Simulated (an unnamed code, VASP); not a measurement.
## One calculation of ScIn3Rh, two programs

```
Sc In Rh
1.0
     5.83067    0.00000    0.00000
    -2.91533    5.04950    0.00000
     0.00000    0.00000    4.53266
Sc In Rh
1 3 1
Direct
  0.00000 0.00000 0.50000
  0.50000 0.00000 0.00000
  0.00000 0.50000 0.00000
  0.50000 0.50000 0.00000
  0.00000 0.00000 0.00000
```

Alike in both runs: task single point; functional PBE; k mesh 3 × 3 × 4; occupations gaussian, width 0.1 eV; no spin polarisation.

|  | VASP | unnamed code |
| --- | --- | --- |
| version | VASP 6.6.1 | unnamed code |
| potentials or method | VASP PAW PBE potentials, release 64 (Sc_sv, In_d, Rh_pv) | scalar-relativistic, plane waves, PAW |
| plane-wave cutoff (eV) | 500 | 420 |
| valence electrons in the cell | 65 | 67 |

```csv
,VASP,unnamed code,unnamed code less VASP
gap on the k mesh at the Fermi level (eV),none,none,-
pressure (GPa),2.1,1.9,-0.19
"traceless stress, the component that is largest in VASP (GPa)",6.67,6.30,-0.369
```

A gap of «none» marks a metal or a gap that the smearing closes. VASP's potentials hold 65 valence electrons a cell and the unnamed code's 67, so a difference there can come from the potentials and not from the codes.

The k mesh is coarse, so the values compare programs but aren't converged.

Time and hardware:

|  | VASP | unnamed code |
| --- | --- | --- |
| wall time | not given | 2.8 s |
| run on | 1 core | 1 thread |
| processor | Intel Xeon 6975P-C (Granite Rapids) | Intel Xeon 6975P-C (Granite Rapids) |
| launch command | `mpirun -np 1 vasp_std > vasp.out` | `dft run input.yaml --threads 1 --pin off --max-ram 2560MiB --backend cpu --events-out ev --progress --plain --runs-dir out` |

Each run was timed once on a host shared with other jobs, which can slow it. A run may also have computed things that aren't shown. The unnamed code was a development build. These times show the scale of the cost.
